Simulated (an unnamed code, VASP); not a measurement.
# Two plane-wave programs on K26AgCl27

```
CELL_PARAMETERS angstrom
0.00000 9.43941 9.43941
9.43941 0.00000 9.43941
9.43941 9.43941 0.00000
ATOMIC_POSITIONS crystal
Ag 0.00000 0.00000 0.00000
K 0.00000 0.00000 0.33057
K 0.00000 0.00000 0.66943
K 0.00000 0.33057 0.00000
K 0.00034 0.33322 0.33322
K 0.00000 0.33057 0.66943
K 0.00000 0.66943 0.00000
K 0.00000 0.66943 0.33057
K 0.99966 0.66678 0.66678
K 0.33057 0.00000 0.00000
K 0.33322 0.00034 0.33322
K 0.33057 0.00000 0.66943
K 0.33322 0.33322 0.00034
K 0.33322 0.33322 0.33322
K 0.33129 0.33129 0.66871
K 0.33057 0.66943 0.00000
K 0.33129 0.66871 0.33129
K 0.33129 0.66871 0.66871
K 0.66943 0.00000 0.00000
K 0.66943 0.00000 0.33057
K 0.66678 0.99966 0.66678
K 0.66943 0.33057 0.00000
K 0.66871 0.33129 0.33129
K 0.66871 0.33129 0.66871
K 0.66678 0.66678 0.99966
K 0.66871 0.66871 0.33129
K 0.66678 0.66678 0.66678
Cl 0.16676 0.16676 0.16676
Cl 0.16676 0.16676 0.49973
Cl 0.15623 0.15623 0.84377
Cl 0.16676 0.49973 0.16676
Cl 0.16635 0.50000 0.50000
Cl 0.16635 0.50000 0.83365
Cl 0.15623 0.84377 0.15623
Cl 0.16635 0.83365 0.50000
Cl 0.15623 0.84377 0.84377
Cl 0.49973 0.16676 0.16676
Cl 0.50000 0.16635 0.50000
Cl 0.50000 0.16635 0.83365
Cl 0.50000 0.50000 0.16635
Cl 0.50000 0.50000 0.50000
Cl 0.50000 0.50000 0.83365
Cl 0.50000 0.83365 0.16635
Cl 0.50000 0.83365 0.50000
Cl 0.50027 0.83324 0.83324
Cl 0.84377 0.15623 0.15623
Cl 0.83365 0.16635 0.50000
Cl 0.84377 0.15623 0.84377
Cl 0.83365 0.50000 0.16635
Cl 0.83365 0.50000 0.50000
Cl 0.83324 0.50027 0.83324
Cl 0.84377 0.84377 0.15623
Cl 0.83324 0.83324 0.50027
Cl 0.83324 0.83324 0.83324
```

Alike in both runs: functional PBE; k mesh 2 × 2 × 2; occupations fermi-dirac, width 0.01 eV; no spin polarisation.

The unnamed code relaxed the structure, and its values are those at the end. VASP's run is a single point on that final structure, the one shown.

|  | VASP | unnamed code |
| --- | --- | --- |
| version | VASP 6.6.1 | unnamed code |
| potentials or method | VASP PAW PBE potentials, release 64 (Ag, K_sv, Cl) | plane-wave PAW, scalar-relativistic |
| plane-wave cutoff (eV) | 520 | 420 |
| valence electrons in the cell | 434 | 442 |

```tsv
	VASP	unnamed code	unnamed code less VASP
gap on the k mesh at the Fermi level (eV)	3.82	3.82	+0.003
pressure (GPa)	0.5	0.5	0.00
rms of the force components (eV/Å)	0.004	0.004	-0.0001
```

The functional is the same, so the differences come from potentials, cutoffs and numerics. VASP's potentials hold 434 valence electrons a cell and the unnamed code's 442, so a difference there can come from the potentials and not from the codes. The unnamed code's warnings: stress scf threshold loose.

Run times:

|  | unnamed code | VASP |
| --- | --- | --- |
| wall time | 48 s | not given |
| run on | 4 threads | 1 MPI rank |
| processor | Intel Xeon 6975P-C (Granite Rapids) | Intel Xeon Platinum 8481C (Sapphire Rapids) |
| GPUs | none | 1 NVIDIA H100 GPU |
| launch command | `dft run input.yaml --threads 4 --pin off --max-ram 8192MiB --backend cpu --events-out ev --progress --plain --runs-dir out` | `mpirun -np 1 vasp_std > vasp.out` |

Each run was timed once on a host shared with other jobs, which can slow it. The unnamed code's time covers its whole relaxation, of 4 steps. The unnamed code was a development build. These times show the scale of the cost.
